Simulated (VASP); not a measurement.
# Mg5SiN2 (P-62m) in VASP: relaxation of cell and atoms with PBE

Aim: the relaxation of cell and atoms of Mg5SiN2 with PBE.

Program: VASP 6.6.1. These are calculated values, not measurements. Logs are shortened: lines on timing, memory, paths and dates and some standing lists are left out, and cuts for length are marked.

## Step 1: The cell of the first run

It takes space group P-62m (No. 189, hexagonal). Conventional cell: a = 5.499 Å, b = 5.499 Å, c = 5.130 Å, α = 90.00°, β = 90.00°, γ = 120.00°. Within 2.3 Å of Mg (site symmetry m2m) lie 2 N at 1.75 Å and 1 Si at 2.00 Å. Within 3.4 Å of Mg (site symmetry -6) lie 2 N at 2.57 Å and 9 Mg at 3.11 to 3.17 Å. Si (site symmetry -62m) has 3 Mg at 2.00 Å within 2.7 Å. N (site symmetry -6) has 3 Mg at 1.75 Å within 2.3 Å.

The cell was generated, and may not be a known phase.

## Step 2: Relaxation of cell and atoms, PBE

INCAR reads:

```
PREC     = Accurate       # precision mode
ENCUT    = 600            # plane-wave cutoff, eV
EDIFF    = 1E-7           # SCF threshold, eV
ISMEAR   = 0              # smearing method
SIGMA    = 0.15           # smearing width, eV
LREAL    = F              # projectors in reciprocal space
LASPH    = T              # aspherical terms in the spheres
NELM     = 120            # most SCF steps
ALGO     = Normal         # electronic algorithm
ISIF     = 3              # what is computed and relaxed
LWAVE    = F              # write WAVECAR
LCHARG   = F              # write CHGCAR
GGA      = PE             # functional
IBRION   = 2              # ionic algorithm
NSW      = 36             # ionic steps
EDIFFG   = -0.08          # ionic threshold
GGA_COMPAT= F            
NELMIN   = 4
```

KPOINTS reads:

```
Automatic mesh
0
Gamma
  3 3 3
```

POSCAR reads:

```
Mg5SiN2
1.0
    5.4988965800      0.0000000000      0.0000000000
   -2.7494482900      4.7621841300      0.0000000000
    0.0000000000      0.0000000000      5.1300810000
Mg Si N
5 1 2
Direct
    0.3639216700      0.0000000000      0.0000000000
    0.0000000000      0.3639216700      0.0000000000
    0.6360783300      0.6360783300      0.0000000000
    0.3333333300      0.6666666700      0.5000000000
    0.6666666700      0.3333333300      0.5000000000
    0.0000000000      0.0000000000      0.0000000000
    0.3333333300      0.6666666700      0.0000000000
    0.6666666700      0.3333333300      0.0000000000
```

Potentials or basis: VASP PAW PBE potentials, release 64 (Mg, Si, N).

The run is started by

```sh
> cat potpaw_PBE.64/Mg/POTCAR potpaw_PBE.64/Si/POTCAR potpaw_PBE.64/N/POTCAR > POTCAR
> mpirun -np 1 vasp_std > vasp.out
```

OUTCAR:

```text
PREC = Accurate
   ENCUT = 600
   EDIFF = 1E-7
   ISMEAR = 0
   LREAL = F
   LASPH = T
   NELM = 120
   ISIF = 3
   GGA = PE
   IBRION = 2
   NSW = 36
   EDIFFG = -0.08
   NELMIN = 4

 ion  position               nearest neighbor table
   1  0.364  0.000  0.000-   7 1.75   8 1.75   6 2.00   3 3.04   2 3.04   3 3.04   2 3.04   4 3.11
                             4 3.11   5 3.11   5 3.11   2 3.47   3 3.47
   2  0.000  0.364  0.000-   8 1.75   7 1.75   6 2.00   1 3.04   1 3.04   3 3.04   3 3.04   5 3.11
                             5 3.11   4 3.11   4 3.11   3 3.47   1 3.47
   3  0.636  0.636  0.000-   8 1.75   7 1.75   6 2.00   1 3.04   1 3.04   2 3.04   2 3.04   5 3.11
                             5 3.11   4 3.11   4 3.11   2 3.47   1 3.47
   4  0.333  0.667  0.500-   7 2.57   7 2.57   1 3.11   1 3.11   2 3.11   2 3.11   3 3.11   3 3.11
                             5 3.17   5 3.17   5 3.17
   5  0.667  0.333  0.500-   8 2.57   8 2.57   2 3.11   2 3.11   1 3.11   1 3.11   3 3.11   3 3.11
                             4 3.17   4 3.17   4 3.17
   6  0.000  0.000  0.000-   2 2.00   3 2.00   1 2.00
   7  0.333  0.667  0.000-   1 1.75   2 1.75   3 1.75   4 2.57   4 2.57
   8  0.667  0.333  0.000-   2 1.75   1 1.75   3 1.75   5 2.57   5 2.57

  LATTYP: Found a hexagonal cell.
 ALAT       =     5.4988965800
 C/A-ratio  =     0.9329291659

  Lattice vectors:

 A1 = (   5.4988965800,   0.0000000000,   0.0000000000)
 A2 = (  -2.7494482900,   4.7621841300,   0.0000000000)
 A3 = (   0.0000000000,   0.0000000000,   5.1300810000)

Analysis of symmetry for initial positions (statically):
=====================================================================
 Subroutine PRICEL returns:
 Original cell was already a primitive cell.

 Routine SETGRP: Setting up the symmetry group for a
 hexagonal supercell.

 Subroutine GETGRP returns: Found 12 space group operations
 (whereof 12 operations were pure point group operations)
 out of a pool of 24 trial point group operations.

The static configuration has the point symmetry D_3h.

Analysis of symmetry for dynamics (positions and initial velocities):
=====================================================================
 Subroutine PRICEL returns:
 Original cell was already a primitive cell.

 Routine SETGRP: Setting up the symmetry group for a
 hexagonal supercell.

 Subroutine GETGRP returns: Found 12 space group operations
 (whereof 12 operations were pure point group operations)
 out of a pool of 24 trial point group operations.

The dynamic configuration has the point symmetry D_3h.

 Subroutine INISYM returns: Found 12 space group operations
 (whereof 12 operations are pure point group operations),
 and found     1 'primitive' translations

----------------------------------------------------------------------------------------

                                     Primitive cell

  volume of cell :     134.3402

  direct lattice vectors                    reciprocal lattice vectors
     5.498896580  0.000000000  0.000000000     0.181854666  0.104993840  0.000000000
    -2.749448290  4.762184130  0.000000000     0.000000000  0.209987681  0.000000000
     0.000000000  0.000000000  5.130081000     0.000000000  0.000000000  0.194928696

  length of vectors
     5.498896580  5.498896579  5.130081000     0.209987681  0.209987681  0.194928696

  position of ions in fractional coordinates (direct lattice)
     0.363921670  0.000000000  0.000000000
     1.000000000  0.363921670  0.000000000
     0.636078330  0.636078330  0.000000000
     0.333333330  0.666666670  0.500000000
     0.666666670  0.333333330  0.500000000
     0.000000000  0.000000000  0.000000000
     0.333333330  0.666666670  0.000000000
     0.666666670  0.333333330  0.000000000

  ion indices of the primitive-cell ions
   primitive index   ion index
                 1           1
                 2           2
                 3           3
                 4           4
                 5           5
                 6           6
                 7           7
                 8           8

----------------------------------------------------------------------------------------

 KPOINTS: Automatic mesh

Automatic generation of k-mesh.
 Grid dimensions read from file:
 generate k-points for:    3    3    3

 Generating k-lattice:

  Cartesian coordinates                     Fractional coordinates (reciprocal lattice)
     0.060618222  0.034997947  0.000000000     0.333333333 -0.000000000  0.000000000
     0.000000000  0.069995894  0.000000000     0.000000000  0.333333333  0.000000000
     0.000000000  0.000000000  0.064976232     0.000000000  0.000000000  0.333333333

  Length of vectors
     0.069995894  0.069995894  0.064976232

  Shift w.r.t. Gamma in fractional coordinates (k-lattice)
     0.000000000  0.000000000  0.000000000

 Subroutine IBZKPT returns following result:
 ===========================================

 Found      6 irreducible k-points:

 Following reciprocal coordinates:
            Coordinates               Weight
  0.000000  0.000000  0.000000      1.000000
  0.333333  0.000000  0.000000      6.000000
  0.333333  0.333333  0.000000      2.000000
  0.000000  0.000000  0.333333      2.000000
  0.333333  0.000000  0.333333     12.000000
  0.333333  0.333333  0.333333      4.000000
   k-points           NKPTS =      6   k-points in BZ     NKDIM =      6   number of bands    NBANDS=     17
   number of dos      NEDOS =    301   number of ions     NIONS =      8
   total plane-waves  NPLWV =  96768
   dimension x,y,z NGX =    48 NGY =   48 NGZ =   42
   dimension x,y,z NGXF=    96 NGYF=   96 NGZF=   84
   ions per type =               5   1   2
   NGX,Y,Z   is equivalent  to a cutoff of  14.51, 14.51, 13.61 a.u.
   NGXF,Y,Z  is equivalent  to a cutoff of  29.02, 29.02, 27.22 a.u.
 SYSTEM =  unknown system
   PREC   = accura    normal or accurate (medium, high low for compatibility)
   ISTART =      0    job   : 0-new  1-cont  2-samecut
   ICHARG =      2    charge: 1-file 2-atom 10-const
   ISPIN  =      1    spin polarized calculation?
   LNONCOLLINEAR =      F non collinear calculations
   LSORBIT =      F    spin-orbit coupling
   LASPH  =      T    aspherical Exc in radial PAW
   ENCUT  =  600.0 eV  44.10 Ry    6.64 a.u.  10.98 10.98 10.25*2*pi/ulx,y,z
   NELM   =    120;   NELMIN=  4; NELMDL= -5     # of ELM steps
   EDIFF  = 0.1E-06   stopping-criterion for ELM
   LREAL  =      F    real-space projection
   EDIFFG = -.8E-01   stopping-criterion for IOM
   NSW    =     36    number of steps for IOM
   IBRION =      2    ionic relax: 0-MD 1-quasi-New 2-CG
   NFREE  =      1    steps in history (QN), initial steepest desc. (CG)
   ISIF   =      3    stress and relaxation
   ISYM   =      2    0-nonsym 1-usesym 2-fastsym
   POTIM  = 0.5000    time-step for ionic-motion
   TEBEG  =    0.0;   TEEND  =   0.0 temperature during run
   PSTRESS=    0.0 pullay stress
   NELECT =      24.0000    total number of electrons
   NUPDOWN=      -1.0000    fix difference up-down
   EMIN   =  10.00;   EMAX   =-10.00  energy-range for DOS
   EFERMI =   0.00;   METHOD = LEGACY
   ISMEAR =     0;   SIGMA  =   0.15  broadening in eV -4-tet -1-fermi 0-gaus
   EFERMI_NEDOS =   21; number of points for ismear=-14 and -15
   IALGO  =     38    algorithm
   IMIX   =      4    mixing-type and parameters
     AMIX     =   0.40;   BMIX     =  1.00
     AMIX_MAG =   1.60;   BMIX_MAG =  1.00
  volume/ion in A,a.u.               =      16.79       113.32
  Fermi-wavevector in a.u.,A,eV,Ry     =   0.922026  1.742377 11.566752  0.850132
  Thomas-Fermi vector in A             =   2.047508
   LORBIT       =      0    0 simple, 1 ext, 2 COOP (PROOUT), +10 PAW based schemes
   GGA     = PE    functional components
   LHFCALC =     F    Hartree Fock is set to
   AEXX    =    0.0000 exact exchange contribution
   IVDW    =     0    specifies the selected vdW correction
   LEPSILON=     F    determine dielectric tensor
   LRPA    =     F    only Hartree local field effects (RPA)
 conjugate gradient relaxation of ions
 non-spin polarized calculation
 Gauss-broadening in eV      SIGMA  =   0.15
  energy-cutoff  :      600.00
  volume of cell :      134.34
 maximum number of plane-waves:      4515
 NGX is ok and might be reduce to    48

--------------------------------------- Ionic step        1  -------------------------------------------

 number of electron      24.0000002 magnetization

 Free energy of the ion-electron system (eV)
  ---------------------------------------------------
  ext. energy  EPLUGINS =         0.00000000
  ---------------------------------------------------
  free energy    TOTEN  =       -18.48079835 eV

  energy without entropy =      -18.37372598  energy(sigma->0) =      -18.42726217

------------------------ aborting loop because EDIFF is reached ----------------------------------------

  FORCE on cell =-STRESS in cart. coord.  units (eV):
  Direction    XX          YY          ZZ          XY          YZ          ZX
  --------------------------------------------------------------------------------------
  -------------------------------------------------------------------------------------
  Total       50.7713356     50.7713356     -5.0897344      0.0000000     -0.0000000      0.0000000
  in kB      605.5126395    605.5126392    -60.7015453      0.0000000     -0.0000000      0.0000000
  external PRESSURE =     383.4412445 kB  Pullay stress =       0.0000000 kB
[... 107 lines left out ...]
  FREE ENERGIE OF THE ION-ELECTRON SYSTEM (eV)
  ---------------------------------------------------
  free  energy   TOTEN  =       -27.8851793905 eV

  energy  without entropy=      -27.8359235112  energy(sigma->0) =      -27.86055145

[... ionic steps 4 to 12 ...]

--------------------------------------- Ionic step       13  -------------------------------------------

 number of electron      23.9999999 magnetization

------------------------ aborting loop because EDIFF is reached ----------------------------------------

  FORCE on cell =-STRESS in cart. coord.  units (eV):
  Direction    XX          YY          ZZ          XY          YZ          ZX
  --------------------------------------------------------------------------------------
  -------------------------------------------------------------------------------------
  Total       -0.9661126     -0.9661126      1.2249868      0.0000000      0.0000000      0.0000000
  in kB       -9.4033683     -9.4033683     11.9230430      0.0000000      0.0000000      0.0000000
  external PRESSURE =      -2.2945645 kB  Pullay stress =       0.0000000 kB
[... 69 lines left out ...]
  energy  without entropy=      -29.5784875452  energy(sigma->0) =      -29.59769131

--------------------------------------- Ionic step       15  -------------------------------------------

 number of electron      23.9999998 magnetization

 Free energy of the ion-electron system (eV)
  ---------------------------------------------------
  ext. energy  EPLUGINS =         0.00000000
  ---------------------------------------------------
  free energy    TOTEN  =       -29.62763338 eV

  energy without entropy =      -29.58939014  energy(sigma->0) =      -29.60851176

 E-fermi :   2.4865     XC(G=0):  -8.3575

 val. band max:        2.3426202504   @ k =   0.3333   0.0000   0.0000
 cond. band min:       2.5859398353   @ k =   0.3333   0.0000   0.3333
 fundamental gap:      0.2433195850
 Fermi energy:         2.4864859302

 k-point     1 :       0.0000    0.0000    0.0000
  band No.  band energies     occupation
      1     -11.6213      2.00000
      2     -11.3316      2.00000
      3      -4.5507      2.00000
      4      -1.9280      2.00000
      5      -1.9279      2.00000
      6      -1.0658      2.00000
[... 9 lines left out ...]
     16       4.7287      0.00000
     17       7.0964      0.00000
[... 133 lines left out ...]
  FREE ENERGIE OF THE ION-ELECTRON SYSTEM (eV)
  ---------------------------------------------------
  free  energy   TOTEN  =       -29.6276333773 eV

  energy  without entropy=      -29.5893901423  energy(sigma->0) =      -29.60851176

 reached required accuracy - stopping structural energy minimisation
```

It took 5.5 min on 1 thread of Intel Xeon (Emerald Rapids), shared host; peak memory 0.31 GiB.

What came out:

| Quantity | Value |
| --- | --- |
| Free energy | -29.6276 eV |
| Relaxed volume | 20.53 Å³/atom |
| Relaxed cell | a = 6.807 Å, b = 6.807 Å, c = 4.093 Å, α = 90.00°, β = 90.00°, γ = 120.00° |
| Space group after relaxing (to 0.1 Å) | P-62m (No. 189) |
| Energy gained by relaxing | 1393.4 meV/atom |
| Ionic steps | 15 |
| Pressure after relaxing | -0.3 GPa |
| Largest force after relaxing | 0.010 eV/Å |
| Band gap on the k mesh | zero (bands 12 and 13 overlap by 0.04 eV) |

Forces on the atoms (eV/Å):
```
Mg  -0.010  0.000  0.000
Mg   0.005 -0.009  0.000
Mg   0.005  0.009  0.000
Mg   0.000  0.000  0.000
Mg   0.000  0.000  0.000
Si   0.000  0.000  0.000
N    0.000  0.000  0.000
N    0.000  0.000  0.000
```

Step by step:
```
step  energy change (eV)  largest force (eV/Å)  pressure (GPa)  volume (Å³)
   1              0.0000                3.8749           38.34       134.34
   2             -8.6716                0.1400           -8.76       222.16
   3             -9.4044                0.4428           -3.44       192.10
   4             -9.4144                0.3954           -4.18       194.96
   5            -10.3236                0.0405           -3.42       181.76
   6             -8.7259                1.0598           16.49       141.17
   7            -10.8069                0.1981           -2.19       172.83
   8            -10.9687                0.6019            2.65       157.85
   9            -11.0440                0.4260            0.00       164.32
  10            -11.0504                0.4602            0.43       163.07
  11            -11.0502                0.4778            0.67       162.42
  12            -11.0880                0.4043            0.15       163.59
  13            -11.0993                0.3414           -0.23       164.61
  14            -11.1361                0.1784           -0.29       164.40
  15            -11.1468                0.0099           -0.29       164.21
```

Final structure:
```
Mg Si N
1.0
     6.80669    0.00000    0.00000
    -3.40335    5.89477    0.00000
     0.00000    0.00000    4.09263
Mg Si N
5 1 2
Cartesian
  2.6028 0.0000 0.0000
  5.5053 2.2541 0.0000
  2.1020 3.6407 0.0000
  0.0000 3.9298 2.0463
  3.4033 1.9649 2.0463
  0.0000 0.0000 0.0000
  0.0000 3.9298 0.0000
  3.4033 1.9649 0.0000
```

Levels at points of the mesh, in eV from the Fermi level:
```
           k point  band 9  band 10  band 11  band 12  band 13  band 14  band 15  band 16
(0.00, 0.00, 0.00)   -3.18    -2.04    -1.00    -1.00     1.67     1.67     1.69     2.24
```

Caveat: the k points lie up to 0.51 Å⁻¹ apart in the final cell; the volume moved by over 15 % at a fixed basis, so the end points are rough; semilocal functionals underestimate gaps, and a narrow one can read as zero.

The gap in the log of VASP goes by the Fermi energy; the results here count the filled bands.